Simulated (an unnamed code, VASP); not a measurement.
## Ge8N in VASP and in the unnamed code

```
Ge N
1.0
     5.76158    0.00000    0.00000
     0.00000   -5.76158    0.00000
     0.00000    0.00000   -5.76158
Ge N
8 1
Cartesian
  2.8808 0.0000 0.0000
  0.0000 -2.8808 0.0000
  0.0000 0.0000 -2.8808
  2.8808 -2.8808 -2.8808
  4.3212 -4.3212 -4.3212
  1.4404 -1.4404 -4.3212
  1.4404 -4.3212 -1.4404
  4.3212 -1.4404 -1.4404
  4.3212 -2.8808 -4.3212
```

Alike in both runs: task single point; functional PBE; k mesh 6 × 6 × 6; occupations gaussian, width 0.15 eV; no spin polarisation.

```csv
,VASP,unnamed code
version,VASP 6.6.1,unnamed code
potentials or method,"VASP PAW PBE potentials, release 64 (Ge_d, N)","scalar-relativistic, plane waves, PAW"
plane-wave cutoff (eV),520,420
valence electrons in the cell,117,117
```

The unnamed code gave:

* gap on the k mesh at the Fermi level (eV): none
* pressure (GPa): 13.5
* traceless stress, the component that is largest in VASP (GPa): 18.41
* rms of the force components (eV/Å): 6.355

Question: What did VASP give for the same quantities?

Answer: gap on the k mesh at the Fermi level (eV): none; pressure (GPa): 12.9; traceless stress, the component that is largest in VASP (GPa): 17.31; rms of the force components (eV/Å): 5.989.

Atom by atom the forces differ by 0.368 eV/Å (rms over components). A gap of «none» marks a metal or a gap that the smearing closes.

Run times:

- unnamed code: 36 s of wall time on 4 threads of an Arm Neoverse V1, started by `dft run input.yaml --threads 4 --pin off --max-ram 8192MiB --backend cpu --events-out ev --progress --plain --runs-dir out`.

Each time is that of a single run on a host shared with other jobs, which can slow it. A time includes anything else that the run computed. The unnamed code was a development build. These times show the scale of the cost.
